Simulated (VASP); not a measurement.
# SrPr3Hg (Pm-3m) in VASP: single point with PBE

Aim: the single point of SrPr3Hg with PBE.

All numbers are computed with VASP 6.6.1; they aren't measurements. Logs are shortened: lines on timing, memory, paths and dates and some standing lists are left out, and cuts for length are marked.

**1. The cell of the first run**

Symmetry: Pm-3m, No. 221, cubic system. Conventional cell: a = 5.343 Å, b = 5.343 Å, c = 5.343 Å, α = 90.00°, β = 90.00°, γ = 90.00°. Within 5.0 Å of Sr (site symmetry m-3m) lie 12 Pr at 3.78 Å and 8 Hg at 4.63 Å. Pr (site symmetry 4/mmm) has 2 Hg at 2.67 Å within 3.5 Å. Within 3.5 Å of Hg (site symmetry m-3m) lie 6 Pr at 2.67 Å.

**2. Single point, PBE**

Input file INCAR:

```
SYSTEM = SrPr3Hg
  ALGO = Normal
  EDIFF = 1E-6
  ENCUT = 520
  GGA = PE
  ISIF = 2
  ISMEAR = 0
  LASPH = .TRUE.
  LCHARG = .FALSE.
  LREAL = .FALSE.
  LWAVE = .FALSE.
  NBANDS = 38
  NELM = 100
  PREC = Accurate
  SIGMA = 0.1
```

Input file KPOINTS:

```
k-points
0
G
  4 4 4
  0 0 0
```

Input file POSCAR:

```
SrPr3Hg
1.0
    5.3427393600      0.0000000000      0.0000000000
    0.0000000000      5.3427393600      0.0000000000
    0.0000000000      0.0000000000      5.3427393600
Sr Pr Hg
1 3 1
Direct
    0.0000000000      0.0000000000      0.0000000000
    0.0000000000      0.5000000000      0.5000000000
    0.5000000000      0.0000000000      0.5000000000
    0.5000000000      0.5000000000      0.0000000000
    0.5000000000      0.5000000000      0.5000000000
```

Potentials or basis: VASP PAW PBE potentials, release 64 (Sr_sv, Pr, Hg).

Command:

```console
> cat potpaw_PBE.64/Sr_sv/POTCAR potpaw_PBE.64/Pr/POTCAR potpaw_PBE.64/Hg/POTCAR > POTCAR
> mpirun -np 1 vasp_std > vasp.out
```

OUTCAR:

```text
SYSTEM = SrPr3Hg
   EDIFF = 1E-6
   ENCUT = 520
   GGA = PE
   ISIF = 2
   ISMEAR = 0
   LASPH = .TRUE.
   LREAL = .FALSE.
   NELM = 100
   PREC = Accurate

 ion  position               nearest neighbor table
   1  0.000  0.000  0.000-   2 3.78   3 3.78   4 3.78   2 3.78   3 3.78   2 3.78   4 3.78   2 3.78
                             3 3.78   4 3.78   3 3.78   4 3.78
   2  0.000  0.500  0.500-   5 2.67   5 2.67   1 3.78   1 3.78   1 3.78   1 3.78
   3  0.500  0.000  0.500-   5 2.67   5 2.67   1 3.78   1 3.78   1 3.78   1 3.78
   4  0.500  0.500  0.000-   5 2.67   5 2.67   1 3.78   1 3.78   1 3.78   1 3.78
   5  0.500  0.500  0.500-   2 2.67   3 2.67   4 2.67   4 2.67   3 2.67   2 2.67

  LATTYP: Found a simple cubic cell.
 ALAT       =     5.3427393600

  Lattice vectors:

 A1 = (   5.3427393600,   0.0000000000,   0.0000000000)
 A2 = (   0.0000000000,   5.3427393600,   0.0000000000)
 A3 = (   0.0000000000,   0.0000000000,   5.3427393600)

Analysis of symmetry for initial positions (statically):
=====================================================================
 Subroutine PRICEL returns:
 Original cell was already a primitive cell.

 Routine SETGRP: Setting up the symmetry group for a
 simple cubic supercell.

 Subroutine GETGRP returns: Found 48 space group operations
 (whereof 48 operations were pure point group operations)
 out of a pool of 48 trial point group operations.

The static configuration has the point symmetry O_h .

Analysis of symmetry for dynamics (positions and initial velocities):
=====================================================================
 Subroutine PRICEL returns:
 Original cell was already a primitive cell.

 Routine SETGRP: Setting up the symmetry group for a
 simple cubic supercell.

 Subroutine GETGRP returns: Found 48 space group operations
 (whereof 48 operations were pure point group operations)
 out of a pool of 48 trial point group operations.

The dynamic configuration has the point symmetry O_h .

 Subroutine INISYM returns: Found 48 space group operations
 (whereof 48 operations are pure point group operations),
 and found     1 'primitive' translations

----------------------------------------------------------------------------------------

                                     Primitive cell

  volume of cell :     152.5078

  direct lattice vectors                    reciprocal lattice vectors
     5.342739360  0.000000000  0.000000000     0.187169902  0.000000000  0.000000000
     0.000000000  5.342739360  0.000000000     0.000000000  0.187169902  0.000000000
     0.000000000  0.000000000  5.342739360     0.000000000  0.000000000  0.187169902

  length of vectors
     5.342739360  5.342739360  5.342739360     0.187169902  0.187169902  0.187169902

  position of ions in fractional coordinates (direct lattice)
     0.000000000  0.000000000  0.000000000
     0.000000000  0.500000000  0.500000000
     0.500000000  0.000000000  0.500000000
     0.500000000  0.500000000  0.000000000
     0.500000000  0.500000000  0.500000000

  ion indices of the primitive-cell ions
   primitive index   ion index
                 1           1
                 2           2
                 3           3
                 4           4
                 5           5

----------------------------------------------------------------------------------------

 KPOINTS: k-points

Automatic generation of k-mesh.
 Grid dimensions read from file:
 generate k-points for:    4    4    4

 Generating k-lattice:

  Cartesian coordinates                     Fractional coordinates (reciprocal lattice)
     0.046792475  0.000000000  0.000000000     0.250000000  0.000000000  0.000000000
     0.000000000  0.046792475  0.000000000     0.000000000  0.250000000  0.000000000
     0.000000000  0.000000000  0.046792475     0.000000000  0.000000000  0.250000000

  Length of vectors
     0.046792475  0.046792475  0.046792475

  Shift w.r.t. Gamma in fractional coordinates (k-lattice)
     0.000000000  0.000000000  0.000000000

 Subroutine IBZKPT returns following result:
 ===========================================

 Found     10 irreducible k-points:

 Following reciprocal coordinates:
            Coordinates               Weight
  0.000000  0.000000  0.000000      1.000000
  0.250000  0.000000  0.000000      6.000000
  0.500000  0.000000  0.000000      3.000000
  0.250000  0.250000  0.000000     12.000000
  0.500000  0.250000  0.000000     12.000000
  0.500000  0.500000  0.000000      3.000000
  0.250000  0.250000  0.250000      8.000000
  0.500000  0.250000  0.250000     12.000000
  0.500000  0.500000  0.250000      6.000000
  0.500000  0.500000  0.500000      1.000000
   k-points           NKPTS =     10   k-points in BZ     NKDIM =     10   number of bands    NBANDS=     38
   number of dos      NEDOS =    301   number of ions     NIONS =      5
   total plane-waves  NPLWV =  64000
   dimension x,y,z NGX =    40 NGY =   40 NGZ =   40
   dimension x,y,z NGXF=    80 NGYF=   80 NGZF=   80
   ions per type =               1   3   1
   NGX,Y,Z   is equivalent  to a cutoff of  12.45, 12.45, 12.45 a.u.
   NGXF,Y,Z  is equivalent  to a cutoff of  24.89, 24.89, 24.89 a.u.
 SYSTEM =  SrPr3Hg
   PREC   = accura    normal or accurate (medium, high low for compatibility)
   ISTART =      0    job   : 0-new  1-cont  2-samecut
   ICHARG =      2    charge: 1-file 2-atom 10-const
   ISPIN  =      1    spin polarized calculation?
   LNONCOLLINEAR =      F non collinear calculations
   LSORBIT =      F    spin-orbit coupling
   LASPH  =      T    aspherical Exc in radial PAW
   ENCUT  =  520.0 eV  38.22 Ry    6.18 a.u.   9.93  9.93  9.93*2*pi/ulx,y,z
   NELM   =    100;   NELMIN=  2; NELMDL= -5     # of ELM steps
   EDIFF  = 0.1E-05   stopping-criterion for ELM
   LREAL  =      F    real-space projection
   EDIFFG = 0.1E-04   stopping-criterion for IOM
   NSW    =      0    number of steps for IOM
   IBRION =     -1    ionic relax: 0-MD 1-quasi-New 2-CG
   NFREE  =      0    steps in history (QN), initial steepest desc. (CG)
   ISIF   =      2    stress and relaxation
   ISYM   =      2    0-nonsym 1-usesym 2-fastsym
   POTIM  = 0.5000    time-step for ionic-motion
   TEBEG  =    0.0;   TEEND  =   0.0 temperature during run
   PSTRESS=    0.0 pullay stress
   NELECT =      61.0000    total number of electrons
   NUPDOWN=      -1.0000    fix difference up-down
   EMIN   =  10.00;   EMAX   =-10.00  energy-range for DOS
   EFERMI =   0.00;   METHOD = LEGACY
   ISMEAR =     0;   SIGMA  =   0.10  broadening in eV -4-tet -1-fermi 0-gaus
   EFERMI_NEDOS =   21; number of points for ismear=-14 and -15
   IALGO  =     38    algorithm
   IMIX   =      4    mixing-type and parameters
     AMIX     =   0.40;   BMIX     =  1.00
     AMIX_MAG =   1.60;   BMIX_MAG =  1.00
  volume/ion in A,a.u.               =      30.50       205.83
  Fermi-wavevector in a.u.,A,eV,Ry     =   1.206204  2.279395 19.795501  1.454928
  Thomas-Fermi vector in A             =   2.341878
   LORBIT       =      0    0 simple, 1 ext, 2 COOP (PROOUT), +10 PAW based schemes
   GGA     = PE    functional components
   LHFCALC =     F    Hartree Fock is set to
   AEXX    =    0.0000 exact exchange contribution
   IVDW    =     0    specifies the selected vdW correction
   LEPSILON=     F    determine dielectric tensor
   LRPA    =     F    only Hartree local field effects (RPA)
 non-spin polarized calculation
 Gauss-broadening in eV      SIGMA  =   0.10
  energy-cutoff  :      520.00
  volume of cell :      152.51
 maximum number of plane-waves:      4130
 NGX is ok and might be reduce to    40
   NGX = 19   NGY = 19   NGZ = 19

 number of electron      61.0000009 magnetization

 Free energy of the ion-electron system (eV)
  ---------------------------------------------------
  ext. energy  EPLUGINS =         0.00000000
  ---------------------------------------------------
  free energy    TOTEN  =       -12.47875298 eV

  energy without entropy =      -12.26944284  energy(sigma->0) =      -12.37409791

 E-fermi :   5.5453     XC(G=0): -10.0258

 val. band max:        5.5424022008   @ k =   0.2500   0.2500   0.0000
 cond. band min:       5.5550729215   @ k =   0.5000   0.2500   0.0000
 fundamental gap:      0.0126707207
 Fermi energy:         5.5452833730

 k-point     1 :       0.0000    0.0000    0.0000
  band No.  band energies     occupation
      1     -30.3931      2.00000
      2     -30.2678      2.00000
      3     -30.2678      2.00000
      4     -29.8486      2.00000
      5     -12.9884      2.00000
      6     -12.9884      2.00000
[... 30 lines left out ...]
     37       5.6917      0.03838
     38       5.6919      0.03810

 k-point     2 :       0.2500    0.0000    0.0000
  band No.  band energies     occupation
      1     -30.3744      2.00000
      2     -30.2782      2.00000
      3     -30.2677      2.00000
      4     -29.8500      2.00000
      5     -13.0529      2.00000
      6     -12.9371      2.00000
[... 30 lines left out ...]
     37       5.6923      0.03755
     38       5.7176      0.01483

 k-point     3 :       0.5000    0.0000    0.0000
  band No.  band energies     occupation
      1     -30.3485      2.00000
      2     -30.2957      2.00000
      3     -30.2675      2.00000
      4     -29.8515      2.00000
      5     -13.1450      2.00000
      6     -12.8704      2.00000
[... 30 lines left out ...]
     37       5.6931      0.03652
     38       5.7400      0.00590

 k-point     4 :       0.2500    0.2500    0.0000
  band No.  band energies     occupation
      1     -30.3574      2.00000
      2     -30.2807      2.00000
      3     -30.2737      2.00000
      4     -29.8512      2.00000
      5     -13.1694      2.00000
      6     -12.8934      2.00000
[... 30 lines left out ...]
     37       5.7143      0.01683
     38       5.7304      0.00885
[... 129 lines left out ...]
      4     -29.8528      2.00000
      5     -13.4278      2.00000
      6     -12.8448      2.00000
[... 30 lines left out ...]
     37       5.7407      0.00571
     38       5.7624      0.00214

 k-point     9 :       0.5000    0.5000    0.2500
  band No.  band energies     occupation
      1     -30.3005      2.00000
      2     -30.2933      2.00000
      3     -30.2933      2.00000
      4     -29.8532      2.00000
      5     -13.5680      2.00000
      6     -12.8344      2.00000
[... 30 lines left out ...]
     37       5.7697      0.00150
     38       5.7754      0.00113

 k-point    10 :       0.5000    0.5000    0.5000
  band No.  band energies     occupation
      1     -30.2930      2.00000
      2     -30.2930      2.00000
      3     -30.2930      2.00000
      4     -29.8531      2.00000
      5     -13.7075      2.00000
      6     -12.8338      2.00000
[... 30 lines left out ...]
     37       5.7887      0.00058
     38       5.7906      0.00052

------------------------ aborting loop because EDIFF is reached ----------------------------------------

  FORCE on cell =-STRESS in cart. coord.  units (eV):
  Direction    XX          YY          ZZ          XY          YZ          ZX
  --------------------------------------------------------------------------------------
  -------------------------------------------------------------------------------------
  Total       16.5361338     16.5361338     16.5361338      0.0000000      0.0000000     -0.0000000
  in kB      173.7211100    173.7211100    173.7211100      0.0000000      0.0000000     -0.0000000
  external PRESSURE =     173.7211100 kB  Pullay stress =       0.0000000 kB

 VOLUME and BASIS-vectors are now :
 -----------------------------------------------------------------------------
  energy-cutoff  :      520.00
  volume of cell :      152.51
      direct lattice vectors                 reciprocal lattice vectors
     5.342739360  0.000000000  0.000000000     0.187169902  0.000000000  0.000000000
     0.000000000  5.342739360  0.000000000     0.000000000  0.187169902  0.000000000
     0.000000000  0.000000000  5.342739360     0.000000000  0.000000000  0.187169902

 POSITION                                       TOTAL-FORCE (eV/Angst)
 -----------------------------------------------------------------------------------
      0.00000      0.00000      0.00000         0.000000      0.000000      0.000000
      0.00000      2.67137      2.67137         0.000000      0.000000      0.000000
      2.67137      0.00000      2.67137         0.000000      0.000000      0.000000
      2.67137      2.67137      0.00000         0.000000      0.000000      0.000000
      2.67137      2.67137      2.67137         0.000000      0.000000      0.000000
 -----------------------------------------------------------------------------------
    total drift:                                0.000000     -0.000000     -0.000000

  FREE ENERGIE OF THE ION-ELECTRON SYSTEM (eV)
  ---------------------------------------------------
  free  energy   TOTEN  =       -12.4787529844 eV

  energy  without entropy=      -12.2694428429  energy(sigma->0) =      -12.37409791
```

Wall time 4.3 min (1 thread of Intel Xeon Platinum 8559C (Emerald Rapids), shared host); peak memory 0.28 GiB.

Results:

| Property | Result |
| --- | --- |
| Free energy | -12.4788 eV |
| Pressure | 17.4 GPa |

Levels at points of the mesh, in eV from the Fermi level:
| k point | band 28 | band 29 | band 30 | band 31 | band 32 | band 33 |
| --- | --- | --- | --- | --- | --- | --- |
| (0.00, 0.00, 0.00) | -0.22 | -0.13 | -0.13 | -0.13 | -0.12 | 0.11 |
| (0.50, 0.00, 0.00) | -0.26 | -0.26 | 0.03 | 0.03 | 0.03 | 0.04 |
| (0.50, 0.50, 0.00) | -0.20 | -0.20 | -0.20 | -0.06 | 0.02 | 0.02 |
| (0.50, 0.50, 0.50) | 0.02 | 0.02 | 0.13 | 0.13 | 0.13 | 0.16 |

Caveat: spin-orbit coupling is left out, which moves the levels of the heavy elements; without U or exact exchange the f levels are misplaced, which can close gaps and shift moments and volumes.
